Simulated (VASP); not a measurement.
Runs of VASP 6.6.1 on CeC. The structure is that of space group F-43m (No. 216), or close to it. The cells are those of the table. 

```tsv
cell	gap on the mesh (eV)	pressure (GPa)
a = 3.834, b = 3.815 Å, angles 60.2, 60.3, 60.2°, 2 atoms	0.08	(b)
a = 3.809 Å, angles 60.0°, 2 atoms	0.07	1.9
a = 3.783 Å, angles 60.0°, 2 atoms	(a)	4.1
a = 3.885 Å, angles 60.0°, 2 atoms	0.10	-3.5
a = 3.834 Å, angles 60.0°, 2 atoms	0.08	-0.1
a = 3.860 Å, angles 60.0°, 2 atoms	0.09	(c)
```

Alike in all rows: task single point; level PBEsol; potentials or basis VASP PAW PBE potentials, release 64 (Ce, C); no spin polarisation; k mesh 10 × 10 × 10; cutoff (eV) 520; smearing gaussian 0.05 eV.

Fill in the values left out.

(a) 0.05; (b) 0.0; (c) -1.9.

Caveats: the PAW data sets were made with another functional, which shifts forces and pressure a little; spin-orbit coupling is left out, which moves the levels of the heavy elements; without U or exact exchange the f levels are misplaced, which can close gaps and shift moments and volumes.

A k mesh can miss the band edges, and the runs leave out spin-orbit coupling on Ce.

Timing: 6 timed runs behind this (PBEsol single point; inputs of 2 atoms) took 20 to 79 s of wall time each (median 26 s), on one MPI rank of Intel Xeon 6975P-C (Granite Rapids). Launch command: `mpirun -np 1 vasp_std > vasp.out`. The hosts were shared with other jobs.
